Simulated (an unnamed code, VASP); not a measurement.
**Li3SiN2 in VASP and in the unnamed code**

```
Li Si N
1.0
     4.25614    0.00000    0.00000
     0.00000    4.25614    0.00000
     0.00000    0.00000    3.53910
Li Si N
3 1 2
Direct
  0.50000 0.50000 0.50000
  0.00000 0.50000 0.50000
  0.50000 0.00000 0.50000
  0.00000 0.00000 0.00000
  0.00000 0.00000 0.50000
  0.50000 0.50000 0.00000
```

Alike in both runs: task relaxation of cell and atoms; functional PBE; k mesh 4 × 4 × 6; occupations gaussian, width 0.1 eV; no spin polarisation.

|  | VASP | unnamed code |
| --- | --- | --- |
| version | VASP 6.6.1 | unnamed code |
| potentials or method | VASP PAW PBE potentials, release 64 (Li_sv, Si, N) | scalar-relativistic, plane waves, PAW |
| plane-wave cutoff (eV) | 600 | 420 |
| valence electrons in the cell | 23 | 23 |

VASP gave:

* gap on the k mesh at the Fermi level, each at its own relaxed structure (eV): none
* relaxed volume (Å³/atom): 10.71
* relaxed length of the cell vector where the two differ most in proportion (Å): 4.250

What did the unnamed code give for the same quantities?

gap on the k mesh at the Fermi level, each at its own relaxed structure (eV): none; relaxed volume (Å³/atom): 10.66; relaxed length of the cell vector where the two differ most in proportion (Å): 4.242.

A gap of «none» marks a metal or a gap that the smearing closes.

The k mesh is coarse, so the values compare programs but aren't converged. Noted on VASP's run: the cutoff is under 1.25 times that of the potentials, so the pressure is a little rough.

Time and hardware:

|  | VASP | unnamed code |
| --- | --- | --- |
| wall time | not given | 7.6 s |
| run on | 1 core | 1 thread |
| processor | Intel Xeon Platinum 8559C (Emerald Rapids) | Arm Neoverse V1 |
| launch command | `mpirun -np 1 vasp_std > vasp.out` | `dft run input.yaml --threads 1 --pin off --max-ram 2560MiB --backend cpu --events-out ev --progress --plain --runs-dir out` |

Each run was timed once on a shared host, so it is rough. The unnamed code's time covers its whole relaxation, of 4 steps. The unnamed code was a development build. These times show the scale of the cost.
